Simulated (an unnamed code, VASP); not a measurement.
# Two plane-wave programs on PbSe

File INCAR:

```
SYSTEM = PbSe
PREC = Accurate
ENCUT = 520
EDIFF = 1E-7
ISMEAR = 0
SIGMA = 0.01
LREAL = .FALSE.
LASPH = .TRUE.
NELM = 100
ALGO = Normal
ISIF = 2
LWAVE = .FALSE.
LCHARG = .FALSE.
NBANDS = 28
```

File KPOINTS:

```
regular mesh
0
G
  6 6 6
  0 0 0
```

The input POSCAR:

```
PbSe
1.0
    0.0000000000      6.5386896052      3.0736697802
    3.0736711420      0.0000000000      3.0736697802
    3.0736711420      6.5386896052      0.0000000000
Pb Se
2 2
Direct
    0.1324252531      0.8506268962      0.1493731038
    0.8506268962      0.1324252531      0.8675747469
    0.6373131566      0.3456356941      0.6543643059
    0.3456356941      0.6373131566      0.3626868434
```

Input for the unnamed code:

```yaml
crystal:
  lattice:
    - [0.0, 6.5386896052, 3.0736697802]
    - [3.073671142, 0.0, 3.0736697802]
    - [3.073671142, 6.5386896052, 0.0]
  atoms:
    - { symbol: Pb, position: [0.1324252531, 0.8506268962, 0.1493731038] }
    - { symbol: Pb, position: [0.8506268962, 0.1324252531, 0.8675747469] }
    - { symbol: Se, position: [0.6373131566, 0.3456356941, 0.6543643059] }
    - { symbol: Se, position: [0.3456356941, 0.6373131566, 0.3626868434] }
kpoints:
  mp_grid: { grid: [6, 6, 6] }
  band_path:
    path:
      - [0.0, 0.0, 0.0]
      - [0.4999998892, 0.4999997785, -1.108e-07]
      - [0.7499998892, 0.4999997785, 0.2499998892]
      - [0.4999998892, -2.215e-07, -1.108e-07]
      - [0.5, 0.0, 0.5]
      - [0.7223786611, -1.971e-07, 0.2776211418]
      - [0.2776211173, -2.46e-07, -0.2776213633]
      - [0.499999877, 0.4447572733, -0.0552426036]
      - [0.9447574208, 0.4447573223, 0.4999999015]
      - [0.291667, 0.0, -0.291667]
      - [0.6779029289, -1.576e-07, 0.3220969134]
    npoints: 1
hamiltonian:
  xc: lda
scf:
  occupations: { method: fixed }
  n_extra_bands: 5
output:
  forces: true
  stress: true
  eigenvalues: true
```

Alike in both runs: task single point; functional LDA; k mesh 6 × 6 × 6; no spin polarisation.

|  | VASP | unnamed code |
| --- | --- | --- |
| version | VASP 6.6.1 | unnamed code |
| potentials or method | VASP PAW LDA potentials, release 64 (Pb_d, Se) | plane waves, PAW |
| plane-wave cutoff (eV) | 520 | 420 |
| occupations | gaussian, width 0.01 eV | fixed |
| valence electrons in the cell | 40 | 60 |

The unnamed code gave:

* gap on the k mesh at the Fermi level (eV): 0.46
* pressure (GPa): -2.1
* traceless stress, the component that is largest in VASP (GPa): 0.44
* rms of the force components (eV/Å): 0.063

Q: Estimate VASP's values.

A: gap on the k mesh at the Fermi level (eV): 0.45; pressure (GPa): -2.0; traceless stress, the component that is largest in VASP (GPa): 0.46; rms of the force components (eV/Å): 0.051.

LDA's correlation is that of Perdew and Zunger in VASP and of Perdew and Wang (1992) in the unnamed code. Atom by atom the forces differ by 0.012 eV/Å (rms over components). VASP's potentials hold 40 valence electrons a cell and the unnamed code's 60, so a difference there can come from the potentials and not from the codes.

Spin-orbit coupling is off throughout.

Time and hardware:

|  | unnamed code | VASP |
| --- | --- | --- |
| wall time | 13 s | not given |
| run on | 2 threads | 1 core |
| processor | Arm Neoverse V1 | AMD EPYC 9R45 (Zen 5) |
| launch command | `dft run input.yaml --threads 2 --pin off --max-ram 2211MiB --backend cpu --events-out ev --progress --plain --runs-dir out` | `mpirun -np 1 vasp_std > vasp.out` |

Each run was timed once on a shared host, so it is rough. A time includes anything else that the run computed. The unnamed code was a development build. These times show the scale of the cost.
